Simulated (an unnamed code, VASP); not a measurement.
One calculation of Ir2Rh3, two programs

INCAR

```
PREC = Accurate
ENCUT = 500
EDIFF = 1E-6
ISMEAR = 0
SIGMA = 0.2
LREAL = False
LASPH = True
NELM = 300
ALGO = All
ISIF = 2
LWAVE = False
LCHARG = False
GGA = PE
NBANDS = 74
GGA_COMPAT = False
ISEARCH = 1
KPAR = 4
```

KPOINTS

```
Automatic mesh
0
Gamma
  12 12 1
```

File POSCAR:

```
Ir2Rh3
1.0
    2.7362186974      0.0000000289      0.0000000000
   -1.3681093737      2.3696348878      0.0000000000
    0.0000000000      0.0000000000     22.0459703000
Ir Rh
4 6
Direct
    0.3333333333      0.6666666667      0.9492690000
    0.3333333333      0.6666666667      0.1514530000
    0.6666666667      0.3333333333      0.8485470000
    0.6666666667      0.3333333333      0.0507310000
    0.3333333333      0.6666666667      0.7485190000
    0.3333333333      0.6666666667      0.3513030000
    0.3333333333      0.6666666667      0.5495970000
    0.6666666667      0.3333333333      0.2514810000
    0.6666666667      0.3333333333      0.4504030000
    0.6666666667      0.3333333333      0.6486970000
```

Input for the unnamed code:

```yaml
crystal:
  lattice:
    - [2.7362186974, 2.89e-08, 0.0]
    - [-1.3681093737, 2.3696348878, 0.0]
    - [0.0, 0.0, 22.0459703]
  atoms:
    - { symbol: Ir, position: [0.3333333333, 0.6666666667, 0.949269] }
    - { symbol: Ir, position: [0.3333333333, 0.6666666667, 0.151453] }
    - { symbol: Ir, position: [0.6666666667, 0.3333333333, 0.848547] }
    - { symbol: Ir, position: [0.6666666667, 0.3333333333, 0.050731] }
    - { symbol: Rh, position: [0.3333333333, 0.6666666667, 0.748519] }
    - { symbol: Rh, position: [0.3333333333, 0.6666666667, 0.351303] }
    - { symbol: Rh, position: [0.3333333333, 0.6666666667, 0.549597] }
    - { symbol: Rh, position: [0.6666666667, 0.3333333333, 0.251481] }
    - { symbol: Rh, position: [0.6666666667, 0.3333333333, 0.450403] }
    - { symbol: Rh, position: [0.6666666667, 0.3333333333, 0.648697] }
basis:
  ecutwfc: 420
kpoints:
  mp_grid: { grid: [12, 12, 1] }
hamiltonian:
  xc: pbe
scf:
  occupations: { method: gaussian, width: 0.2 }
  lower_state_search: "off"
output:
  forces: true
  stress: true
  eigenvalues: true
```

Alike in both runs: task single point; functional PBE; k mesh 12 × 12 × 1; occupations gaussian, width 0.2 eV; no spin polarisation.

|  | VASP | unnamed code |
| --- | --- | --- |
| version | VASP 6.6.1 | unnamed code |
| potentials or method | VASP PAW PBE potentials, release 64 (Ir, Rh_pv) | scalar-relativistic, plane waves, PAW |
| plane-wave cutoff (eV) | 500 | 420 |
| valence electrons in the cell | 126 | 170 |

|  | VASP | unnamed code | unnamed code less VASP |
| --- | --- | --- | --- |
| gap on the k mesh at the Fermi level (eV) | none | none | - |
| pressure (GPa) | 0.6 | 0.4 | -0.24 |
| traceless stress, the component that is largest in VASP (GPa) | 1.13 | 1.12 | -0.016 |
| rms of the force components (eV/Å) | 0.005 | 0.002 | -0.0029 |

Atom by atom the forces differ by 0.006 eV/Å (rms over components). A gap of «none» marks a metal or a gap that the smearing closes. VASP's potentials hold 126 valence electrons a cell and the unnamed code's 170, so a difference there can come from the potentials and not from the codes.

Spin-orbit coupling is off throughout.

Cost of the runs:

|  | unnamed code | VASP |
| --- | --- | --- |
| wall time | 3.5 s | not given |
| run on | 4 threads | 4 cores (one MPI rank each) |
| processor | Arm Neoverse V1 | Intel Xeon 6975P-C (Granite Rapids) |
| launch command | `dft run input.yaml --threads 4 --pin off --max-ram 8192MiB --backend cpu --events-out ev --progress --plain --runs-dir out` | `mpirun -np 4 vasp_std > vasp.out` |

Each time is that of a single run on a host shared with other jobs, which can slow it. A run may also have computed things that aren't shown. The unnamed code was a development build.
